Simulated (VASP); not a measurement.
# CsPb2Br5 (I4/mcm) in VASP: single point with LDA

Aim: the single point of CsPb2Br5 with LDA.

All numbers are computed with VASP 6.6.1; they aren't measurements. Logs are shortened: lines on timing, memory, paths and dates and some standing lists are left out, and cuts for length are marked.

### 1 The cell of the first run

It takes space group I4/mcm (No. 140, tetragonal). Conventional cell: a = 8.537 Å, b = 8.537 Å, c = 15.586 Å, α = 90.00°, β = 90.00°, γ = 90.00°. Within 5.1 Å of Cs (site symmetry 422) lie 10 Br at 3.76 to 3.90 Å and 8 Pb at 5.03 Å. Within 3.8 Å of Pb (site symmetry m2m) lie 8 Br at 2.92 to 3.38 Å. Br (site symmetry 4/m) has 4 Pb at 3.18 Å and 8 Br at 3.79 Å and 2 Cs at 3.90 Å within 4.2 Å. Br (site symmetry m) has 3 Pb at 2.92 to 3.38 Å and 4 Br at 3.71 to 3.94 Å and 2 Cs at 3.76 Å within 4.0 Å.

### 2 Single point, LDA

The input, INCAR:

```
PREC     = Accurate       # precision mode
ENCUT    = 500            # plane-wave cutoff, eV
EDIFF    = 1E-6           # SCF threshold, eV
ISMEAR   = 0              # smearing method
SIGMA    = 0.01           # smearing width, eV
LREAL    = F              # projectors in reciprocal space
LASPH    = T              # aspherical terms in the spheres
NELM     = 120            # most SCF steps
ALGO     = Normal         # electronic algorithm
ISIF     = 2              # what is computed and relaxed
LWAVE    = F              # write WAVECAR
LCHARG   = T              # write CHGCAR
GGA      = CA             # functional
LELF     = T              # ELF
LVHAR    = T            
NBANDS   = 86             # bands
GGA_COMPAT= F
```

The input, KPOINTS:

```
Automatic mesh
0
Gamma
  2 2 2
```

The input, POSCAR:

```
CsPb2Br5
1.0
   -4.2686130000      4.2686130000      7.7929530000
    4.2686130000     -4.2686130000      7.7929530000
    4.2686130000      4.2686130000     -7.7929530000
Cs Pb Br
2 4 10
Direct
    0.7500000000      0.7500000000      0.0000000000
    0.2500000000      0.2500000000      0.0000000000
    0.6674200000      0.8325800000      0.5000000000
    0.3325800000      0.1674200000      0.5000000000
    0.8325800000      0.3325800000      0.1651600000
    0.1674200000      0.6674200000      0.8348400000
    0.5000000000      0.5000000000      0.0000000000
    0.0000000000      0.0000000000      0.0000000000
    0.7198830000      0.5273880000      0.5000000000
    0.2801170000      0.4726120000      0.5000000000
    0.0273880000      0.2198830000      0.5000000000
    0.9726120000      0.7801170000      0.5000000000
    0.5273880000      0.0273880000      0.8075050000
    0.4726120000      0.9726120000      0.1924950000
    0.2198830000      0.7198830000      0.1924950000
    0.7801170000      0.2801170000      0.8075050000
```

Potentials or basis: VASP PAW LDA potentials, release 64 (Cs_sv, Pb_d, Br).

Command:

```bash
cat potpaw_LDA.64/Cs_sv/POTCAR potpaw_LDA.64/Pb_d/POTCAR potpaw_LDA.64/Br/POTCAR > POTCAR
mpirun -np 1 vasp_std > vasp.out
```

OUTCAR:

```text
PREC = Accurate
   ENCUT = 500
   EDIFF = 1E-6
   ISMEAR = 0
   LREAL = F
   LASPH = T
   NELM = 120
   ISIF = 2
   GGA = CA

 ion  position               nearest neighbor table
   1  0.750  0.750  0.000-
   2  0.250  0.250  0.000-
   3  0.667  0.833  0.500-   9 2.92  12 2.92   8 3.18   7 3.18  16 3.38  15 3.38  14 3.38  13 3.38
                             4 4.04
   4  0.333  0.167  0.500-  10 2.92  11 2.92   7 3.18   8 3.18  16 3.38  15 3.38  14 3.38  13 3.38
                             3 4.04
   5  0.833  0.333  0.165-  13 2.92  16 2.92   7 3.18   8 3.18  11 3.38  12 3.38   9 3.38  10 3.38
                             6 4.04
   6  0.167  0.667  0.835-  14 2.92  15 2.92   7 3.18   8 3.18  11 3.38  12 3.38   9 3.38  10 3.38
                             5 4.04
   7  0.500  0.500  0.000-   3 3.18   5 3.18   6 3.18   4 3.18
   8  0.000  0.000  0.000-   4 3.18   5 3.18   6 3.18   3 3.18
   9  0.720  0.527  0.500-   3 2.92   5 3.38   6 3.38
  10  0.280  0.473  0.500-   4 2.92   5 3.38   6 3.38
  11  0.027  0.220  0.500-   4 2.92   5 3.38   6 3.38
  12  0.973  0.780  0.500-   3 2.92   5 3.38   6 3.38
  13  0.527  0.027  0.808-   5 2.92   4 3.38   3 3.38
  14  0.473  0.973  0.192-   6 2.92   4 3.38   3 3.38
  15  0.220  0.720  0.192-   6 2.92   4 3.38   3 3.38
  16  0.780  0.280  0.808-   5 2.92   4 3.38   3 3.38

  LATTYP: Found a body centered tetragonal cell.
 ALAT       =     8.5372260000
 C/A-ratio  =     1.8256405535

  Lattice vectors:

 A1 = (  -4.2686130000,   4.2686130000,   7.7929530000)
 A2 = (   4.2686130000,  -4.2686130000,   7.7929530000)
 A3 = (   4.2686130000,   4.2686130000,  -7.7929530000)

Analysis of symmetry for initial positions (statically):
=====================================================================
 Subroutine PRICEL returns:
 Original cell was already a primitive cell.

 Routine SETGRP: Setting up the symmetry group for a
 body centered tetragonal supercell.

 Subroutine GETGRP returns: Found 16 space group operations
 (whereof  8 operations were pure point group operations)
 out of a pool of 16 trial point group operations.

The static configuration has the point symmetry C_4h.
 The point group associated with its full space group is D_4h.

Analysis of symmetry for dynamics (positions and initial velocities):
=====================================================================
 Subroutine PRICEL returns:
 Original cell was already a primitive cell.

 Routine SETGRP: Setting up the symmetry group for a
 body centered tetragonal supercell.

 Subroutine GETGRP returns: Found 16 space group operations
 (whereof  8 operations were pure point group operations)
 out of a pool of 16 trial point group operations.

The dynamic configuration has the point symmetry C_4h.
 The point group associated with its full space group is D_4h.

 Subroutine INISYM returns: Found 16 space group operations
 (whereof  8 operations are pure point group operations),
 and found     1 'primitive' translations

----------------------------------------------------------------------------------------

                                     Primitive cell

  volume of cell :     567.9834

  direct lattice vectors                    reciprocal lattice vectors
    -4.268613000  4.268613000  7.792953000     0.000000000  0.117134067  0.064160531
     4.268613000 -4.268613000  7.792953000     0.117134067  0.000000000  0.064160531
     4.268613000  4.268613000 -7.792953000     0.117134067  0.117134067  0.000000000

  length of vectors
     9.857597595  9.857597595  9.857597595     0.133555095  0.133555095  0.165652586

  position of ions in fractional coordinates (direct lattice)
     0.750000000  0.750000000  0.000000000
     0.250000000  0.250000000  0.000000000
     0.667420000  0.832580000  0.500000000
     0.332580000  0.167420000  0.500000000
     0.832580000  0.332580000  0.165160000
     0.167420000  0.667420000  0.834840000
[... 8 lines left out ...]
     0.219883000  0.719883000  0.192495000
     0.780117000  0.280117000  0.807505000

  ion indices of the primitive-cell ions
   primitive index   ion index
                 1           1
                 2           2
                 3           3
                 4           4
                 5           5
                 6           6
[... 8 lines left out ...]
                15          15
                16          16

----------------------------------------------------------------------------------------

 KPOINTS: Automatic mesh

Automatic generation of k-mesh.
 Grid dimensions read from file:
 generate k-points for:    2    2    2

 Generating k-lattice:

  Cartesian coordinates                     Fractional coordinates (reciprocal lattice)
     0.000000000  0.058567033  0.032080265     0.500000000  0.000000000 -0.000000000
     0.058567033  0.000000000  0.032080265     0.000000000  0.500000000 -0.000000000
     0.058567033  0.058567033  0.000000000     0.000000000  0.000000000  0.500000000

  Length of vectors
     0.066777547  0.066777547  0.082826293

  Shift w.r.t. Gamma in fractional coordinates (k-lattice)
     0.000000000  0.000000000  0.000000000

 Subroutine IBZKPT returns following result:
 ===========================================

 Found      4 irreducible k-points:

 Following reciprocal coordinates:
            Coordinates               Weight
  0.000000  0.000000  0.000000      1.000000
  0.500000  0.000000  0.000000      4.000000
  0.500000  0.500000  0.000000      2.000000
  0.500000  0.500000  0.500000      1.000000
   k-points           NKPTS =      4   k-points in BZ     NKDIM =      4   number of bands    NBANDS=     86
   number of dos      NEDOS =    301   number of ions     NIONS =     16
   total plane-waves  NPLWV = 373248
   dimension x,y,z NGX =    72 NGY =   72 NGZ =   72
   dimension x,y,z NGXF=   144 NGYF=  144 NGZF=  144
   ions per type =               2   4  10
   NGX,Y,Z   is equivalent  to a cutoff of  12.14, 12.14, 12.14 a.u.
   NGXF,Y,Z  is equivalent  to a cutoff of  24.29, 24.29, 24.29 a.u.
 SYSTEM =  unknown system
   PREC   = accura    normal or accurate (medium, high low for compatibility)
   ISTART =      0    job   : 0-new  1-cont  2-samecut
   ICHARG =      2    charge: 1-file 2-atom 10-const
   ISPIN  =      1    spin polarized calculation?
   LNONCOLLINEAR =      F non collinear calculations
   LSORBIT =      F    spin-orbit coupling
   LASPH  =      T    aspherical Exc in radial PAW
   ENCUT  =  500.0 eV  36.75 Ry    6.06 a.u.  17.97 17.97 17.97*2*pi/ulx,y,z
   NELM   =    120;   NELMIN=  2; NELMDL= -5     # of ELM steps
   EDIFF  = 0.1E-05   stopping-criterion for ELM
   LREAL  =      F    real-space projection
   EDIFFG = 0.1E-04   stopping-criterion for IOM
   NSW    =      0    number of steps for IOM
   IBRION =     -1    ionic relax: 0-MD 1-quasi-New 2-CG
   NFREE  =      0    steps in history (QN), initial steepest desc. (CG)
   ISIF   =      2    stress and relaxation
   ISYM   =      2    0-nonsym 1-usesym 2-fastsym
   POTIM  = 0.5000    time-step for ionic-motion
   TEBEG  =    0.0;   TEEND  =   0.0 temperature during run
   PSTRESS=    0.0 pullay stress
   NELECT =     144.0000    total number of electrons
   NUPDOWN=      -1.0000    fix difference up-down
   EMIN   =  10.00;   EMAX   =-10.00  energy-range for DOS
   EFERMI =   0.00;   METHOD = LEGACY
   ISMEAR =     0;   SIGMA  =   0.01  broadening in eV -4-tet -1-fermi 0-gaus
   EFERMI_NEDOS =   21; number of points for ismear=-14 and -15
   IALGO  =     38    algorithm
   IMIX   =      4    mixing-type and parameters
     AMIX     =   0.40;   BMIX     =  1.00
     AMIX_MAG =   1.60;   BMIX_MAG =  1.00
  volume/ion in A,a.u.               =      35.50       239.56
  Fermi-wavevector in a.u.,A,eV,Ry     =   1.036137  1.958015 14.606937  1.073580
  Thomas-Fermi vector in A             =   2.170513
   LORBIT       =      0    0 simple, 1 ext, 2 COOP (PROOUT), +10 PAW based schemes
   GGA     = CA    functional components
   LHFCALC =     F    Hartree Fock is set to
   AEXX    =    0.0000 exact exchange contribution
   IVDW    =     0    specifies the selected vdW correction
   LEPSILON=     F    determine dielectric tensor
   LRPA    =     F    only Hartree local field effects (RPA)
 non-spin polarized calculation
 Gauss-broadening in eV      SIGMA  =   0.01
  energy-cutoff  :      500.00
  volume of cell :      567.98
 maximum number of plane-waves:     14452
 NGX is ok and might be reduce to    72

 number of electron     144.0000015 magnetization

 Free energy of the ion-electron system (eV)
  ---------------------------------------------------
  ext. energy  EPLUGINS =         0.00000000
  ---------------------------------------------------
  free energy    TOTEN  =       -58.27005173 eV

  energy without entropy =      -58.27005173  energy(sigma->0) =      -58.27005173

 E-fermi :   0.5829     XC(G=0):  -8.6312

 val. band max:        0.4964877696   @ k =   0.5000   0.0000   0.0000
 cond. band min:       3.4217065069   @ k =   0.5000   0.5000   0.5000
 fundamental gap:      2.9252187373
 Fermi energy:         0.5829065154

 k-point     1 :       0.0000    0.0000    0.0000
  band No.  band energies     occupation
      1     -18.9237      2.00000
      2     -18.9205      2.00000
      3     -15.1535      2.00000
      4     -15.1469      2.00000
      5     -15.1170      2.00000
      6     -15.1115      2.00000
[... 76 lines left out ...]
     83       5.9973      0.00000
     84       5.9973      0.00000

 k-point     2 :       0.5000    0.0000    0.0000
  band No.  band energies     occupation
      1     -18.9221      2.00000
      2     -18.9221      2.00000
      3     -15.1420      2.00000
      4     -15.1420      2.00000
      5     -15.1298      2.00000
      6     -15.1298      2.00000
[... 76 lines left out ...]
     83       5.4566      0.00000
     84       5.4566      0.00000

 k-point     3 :       0.5000    0.5000    0.0000
  band No.  band energies     occupation
      1     -18.9222      2.00000
      2     -18.9220      2.00000
      3     -15.1445      2.00000
      4     -15.1445      2.00000
      5     -15.1211      2.00000
      6     -15.1209      2.00000
[... 76 lines left out ...]
     83       5.7581      0.00000
     84       5.7989      0.00000

 k-point     4 :       0.5000    0.5000    0.5000
  band No.  band energies     occupation
      1     -18.9234      2.00000
      2     -18.9207      2.00000
      3     -15.1534      2.00000
      4     -15.1469      2.00000
      5     -15.1170      2.00000
      6     -15.1116      2.00000
[... 76 lines left out ...]
     83       5.7618      0.00000
     84       5.7618      0.00000
 [bands above 84 left out]

------------------------ aborting loop because EDIFF is reached ----------------------------------------

  FORCE on cell =-STRESS in cart. coord.  units (eV):
  Direction    XX          YY          ZZ          XY          YZ          ZX
  --------------------------------------------------------------------------------------
  -------------------------------------------------------------------------------------
  Total       -9.2738285     -9.2738285     -7.9382210      0.0000000     -0.0000000      0.0000000
  in kB      -26.1597764    -26.1597764    -22.3922716      0.0000000     -0.0000000      0.0000000
  external PRESSURE =     -24.9039415 kB  Pullay stress =       0.0000000 kB

 VOLUME and BASIS-vectors are now :
 -----------------------------------------------------------------------------
  energy-cutoff  :      500.00
  volume of cell :      567.98
      direct lattice vectors                 reciprocal lattice vectors
    -4.268613000  4.268613000  7.792953000     0.000000000  0.117134067  0.064160531
     4.268613000 -4.268613000  7.792953000     0.117134067  0.000000000  0.064160531
     4.268613000  4.268613000 -7.792953000     0.117134067  0.117134067  0.000000000

 POSITION                                       TOTAL-FORCE (eV/Angst)
 -----------------------------------------------------------------------------------
      0.00000      0.00000     11.68943        -0.000000      0.000000      0.000000
      0.00000      0.00000      3.89648        -0.000000      0.000000      0.000000
      2.83931      1.42930      7.79295        -0.060649      0.060649      0.000000
      1.42930      2.83931      0.00000         0.060649     -0.060649      0.000000
     -1.42930      2.83931      7.79295        -0.060649     -0.060649      0.000000
      5.69792      1.42930      0.00000         0.060649      0.060649      0.000000
[... 8 lines left out ...]
      2.95599     -1.31262      5.82345        -0.013587     -0.013587      0.212098
      1.31262      5.58123      1.96951         0.013587      0.013587     -0.212098
 -----------------------------------------------------------------------------------
    total drift:                               -0.000000     -0.000000      0.000000

  FREE ENERGIE OF THE ION-ELECTRON SYSTEM (eV)
  ---------------------------------------------------
  free  energy   TOTEN  =       -58.2700517299 eV

  energy  without entropy=      -58.2700517299  energy(sigma->0) =      -58.27005173
```

It took 6.4 min on 1 thread of Intel Xeon (Emerald Rapids), shared host; peak memory 0.62 GiB.

Results:

```
Free energy            : -58.2701 eV
Pressure               : -2.5 GPa
Largest force          : 0.213 eV/Å
Band gap on the k mesh : 2.93 eV (least direct gap 3.02 eV)
```

Forces on the atoms (eV/Å):
```
Cs   0.000  0.000  0.000
Cs   0.000  0.000  0.000
Pb  -0.061  0.061  0.000
Pb   0.061 -0.061  0.000
Pb  -0.061 -0.061  0.000
Pb   0.061  0.061  0.000
Br   0.000  0.000  0.000
Br   0.000  0.000  0.000
Br   0.014 -0.014  0.212
Br  -0.014  0.014 -0.212
Br  -0.014  0.014  0.212
Br   0.014 -0.014 -0.212
Br   0.014  0.014  0.212
Br  -0.014 -0.014 -0.212
Br  -0.014 -0.014  0.212
Br   0.014  0.014 -0.212
```

Levels at points of the mesh, in eV from the valence-band top:
```tsv
k point	band 68	band 69	band 70	band 71	band 72	band 73	band 74	band 75	band 76	band 77
(0.00, 0.00, 0.00)	-0.54	-0.45	-0.28	-0.28	-0.20	2.95	3.45	3.56	3.63	3.79
(0.50, 0.00, 0.00)	-0.43	-0.34	-0.34	0.00	0.00	3.69	3.69	3.78	3.78	4.02
(0.50, 0.50, 0.00)	-0.32	-0.28	-0.25	-0.23	-0.21	3.14	3.17	3.68	3.81	3.99
(0.50, 0.50, 0.50)	-0.36	-0.28	-0.22	-0.22	-0.09	2.93	3.14	3.26	3.75	3.84
```

Caveat: spin-orbit coupling is left out, which moves the levels of the heavy elements. A k mesh can miss the band edges.
